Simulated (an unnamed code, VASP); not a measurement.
**CdSe in VASP and in the unnamed code**

File INCAR:

```
ALGO     = Normal         # electronic algorithm
EDIFF    = 1E-7           # SCF threshold, eV
EDIFFG   = -0.002         # ionic threshold
ENCUT    = 450            # plane-wave cutoff, eV
GGA      = CA             # functional
GGA_COMPAT= False        
IBRION   = 2              # ionic algorithm
ISIF     = 2              # what is computed and relaxed
ISMEAR   = 0              # smearing method
LASPH    = True           # aspherical terms in the spheres
LCHARG   = False          # write CHGCAR
LREAL    = False          # projectors in reciprocal space
LWAVE    = False          # write WAVECAR
NELM     = 120            # most SCF steps
NELMIN   = 4            
NSW      = 60             # ionic steps
PREC     = Accurate       # precision mode
SIGMA    = 0.02           # smearing width, eV
```

The input KPOINTS:

```
k-points
0
Gamma
  8 8 8
```

Contents of POSCAR:

```
CdSe
1.0
   -0.0303942047      3.0037192882      3.0341134930
    3.0037192882     -0.0303942047      3.0341134930
    2.9733250835      2.9733250835      0.0000000000
Cd Se
1 1
Direct
   -0.0018911156     -0.0018911156      0.0018911156
    0.2518911156      0.2518911156      0.2481088844
```

Input for the unnamed code:

```yaml
crystal:
  lattice:
    - [-0.0303942047, 3.0037192882, 3.034113493]
    - [3.0037192882, -0.0303942047, 3.034113493]
    - [2.9733250835, 2.9733250835, 0.0]
  atoms:
    - { symbol: Cd, position: [-0.0018911156, -0.0018911156, 0.0018911156] }
    - { symbol: Se, position: [0.2518911156, 0.2518911156, 0.2481088844] }
basis:
  ecutwfc: 420
kpoints:
  mp_grid: { grid: [8, 8, 8] }
hamiltonian:
  xc: lda
  pseudopotentials: { kind: paw, paw: { folder: soft_1 } }
scf:
  occupations: { method: gaussian, width: 0.02 }
output:
  forces: true
  stress: true
  eigenvalues: true
relax:
  adjacent_minimum: "off"
  f_tol: 0.002
  max_steps: 40
```

Change from the starting cell: strained cell.

Alike in both runs: task relaxation of the atoms; functional LDA; k mesh 8 × 8 × 8; occupations gaussian, width 0.02 eV; no spin polarisation.

```csv
,VASP,unnamed code
version,VASP 6.6.1,unnamed code
potentials or method,"VASP PAW LDA potentials, release 64 (Cd, Se)","scalar-relativistic, plane waves, PAW"
plane-wave cutoff (eV),450,420
valence electrons in the cell,18,36
```

```tsv
	VASP	unnamed code	unnamed code less VASP
gap on the k mesh at the Fermi level, each at its own relaxed structure (eV)	0.36	0.33	-0.031
```

The unnamed code warns that its potentials were made for another functional, while VASP's fit it. LDA's correlation is that of Perdew and Zunger in VASP and of Perdew and Wang (1992) in the unnamed code. VASP's potentials hold 18 valence electrons a cell and the unnamed code's 36, so a difference there can come from the potentials and not from the codes. The unnamed code's warnings: stress scf threshold loose.

How long it took:

|  | VASP | unnamed code |
| --- | --- | --- |
| wall time | not given | 8.1 s |
| run on | 1 core | 4 threads |
| processor | Intel Xeon 8259CL | Arm Neoverse V1 |
| launch command | `mpirun -np 1 vasp_std > vasp.out` | `dft run input.yaml --threads 4 --pin off --max-ram 10240MiB --backend cpu --events-out ev --progress --plain --runs-dir out` |

Each time is that of a single run on a host shared with other jobs, which can slow it. The unnamed code's time covers its whole relaxation, of 3 steps. The unnamed code was a development build.
